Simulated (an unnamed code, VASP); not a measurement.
# WS2 in VASP and in the unnamed code

File INCAR:

```
SYSTEM = WS2
  PREC = Accurate
  ENCUT = 520
  EDIFF = 1E-6
  ISMEAR = 0
  SIGMA = 0.01
  LREAL = .False.
  LASPH = .True.
  NELM = 80
  ALGO = Normal
  ISIF = 2
  LWAVE = .False.
  LCHARG = .False.
  GGA = CA
  NBANDS = 20
```

KPOINTS

```
regular mesh
0
Gamma
  10 10 10
  0 0 0
```

File POSCAR:

```
WS2
1.0
    1.5858866975      0.9156121117      6.2374697059
   -1.5858866975      0.9156121117      6.2374697059
    0.0000000000     -1.8312242234      6.2374697059
W S
1 2
Direct
   -0.0000115688     -0.0000115688     -0.0000115688
    0.4167981694      0.4167981694      0.4167981694
    0.2498800661      0.2498800661      0.2498800661
```

Input for the unnamed code:

```yaml
crystal:
  lattice:
    - [1.5858866975, 0.9156121117, 6.2374697059]
    - [-1.5858866975, 0.9156121117, 6.2374697059]
    - [0.0, -1.8312242234, 6.2374697059]
  atoms:
    - { symbol: W, position: [-1.15688e-05, -1.15688e-05, -1.15688e-05] }
    - { symbol: S, position: [0.4167981694, 0.4167981694, 0.4167981694] }
    - { symbol: S, position: [0.2498800661, 0.2498800661, 0.2498800661] }
kpoints:
  mp_grid: { grid: [10, 10, 10] }
  band_path:
    path:
      - [0.0, 0.0, 0.0]
      - [-0.5, -0.5, -0.5]
      - [-0.5, -0.1810319733, -0.8189680267]
      - [-0.1810319733, 0.1810319733, -0.5]
      - [0.0, 0.0, -0.5]
      - [0.0, 0.3405159866, -0.3405159866]
      - [-0.3405159866, 0.0, -0.6594840134]
      - [-0.5, 0.0, -0.5]
      - [0.0, 0.174479, -0.177083]
      - [-0.162928776, 0.162928776, -0.5]
    npoints: 1
hamiltonian:
  xc: lda
scf:
  occupations: { method: fixed }
  n_extra_bands: 4
output:
  forces: true
  stress: true
  eigenvalues: true
```

Alike in both runs: task single point; functional LDA; k mesh 10 × 10 × 10; no spin polarisation.

```csv
,VASP,unnamed code
version,VASP 6.6.1,unnamed code
potentials or method,"VASP PAW LDA potentials, release 64 (W_sv, S)","plane waves, PAW"
plane-wave cutoff (eV),520,420
occupations,"gaussian, width 0.01 eV",fixed
valence electrons in the cell,26,26
```

```csv
,VASP,unnamed code,unnamed code less VASP
gap on the k mesh at the Fermi level (eV),1.06,1.05,-0.010
pressure (GPa),-4.4,-4.7,-0.36
"traceless stress, the component that is largest in VASP (GPa)",0.94,0.93,-0.013
rms of the force components (eV/Å),0.118,0.139,+0.0214
```

LDA's correlation is that of Perdew and Zunger in VASP and of Perdew and Wang (1992) in the unnamed code. Atom by atom the forces differ by 0.021 eV/Å (rms over components).

Spin-orbit coupling is off throughout.

Cost of the runs:

- unnamed code: 2.8 s of wall time on 4 threads of an Intel Xeon 6975P-C (Granite Rapids), started by `dft run input.yaml --threads 4 --pin off --max-ram 7372MiB --backend cpu --events-out ev --progress --plain --runs-dir out`.

Each time is that of a single run on a shared host, so it is rough. A time includes anything else that the run computed. The unnamed code was a development build.
